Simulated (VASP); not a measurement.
Crystal: InP.

```xyz
2
Lattice="0.0000 2.9520 2.9520 2.9520 0.0000 2.9520 2.9520 2.9520 0.0000" Properties=species:S:1:pos:R:3 pbc="T T T"
In    0.0000    0.0000    0.0000
P     4.4280    4.4280    4.4280
```

* Program: VASP 6.6.1
* Task: relaxation of cell and atoms
* Functional: RPBE
* Potentials or basis: VASP PAW PBE potentials, release 64 (In_d, P)
* Cutoff: 500 eV
* k mesh: 8 × 8 × 8
* Occupations: gaussian, width 0.02 eV
* Spin: no spin polarisation

At the start: pressure 3.5 GPa; volume 25.72 Å³/atom.

Q: Where does the relaxation end?

A: Over 3 steps the energy falls by 15.3 meV/atom and the volume is 27.21 Å³/atom (+5.8 %); space group F-43m (No. 216, to 0.1 Å) before and after.

The path:
```
step  energy change (eV)  largest force (eV/Å)  pressure (GPa)  volume (Å³)
   1              0.0000                0.0000            3.49        51.45
   2             -0.0256                0.0000           -1.21        55.73
   3             -0.0307                0.0000            0.01        54.42
```

Final structure:
```
In P
1.0
     0.00000    3.00775    3.00775
     3.00775    0.00000    3.00775
     3.00775    3.00775    0.00000
In P
1 1
Direct
  0.00000 0.00000 0.00000
  0.75000 0.75000 0.75000
```

Caveat: the PAW data sets were made with another functional, which shifts forces and pressure a little.

Cost: the RPBE cell relaxation behind this (2 atoms in its input) needed 91 s (wall time) on one MPI rank of Intel Xeon 8481C. Launch command: `mpirun -np 1 vasp_std > vasp.out`. The host was shared with other jobs, which can slow a run.
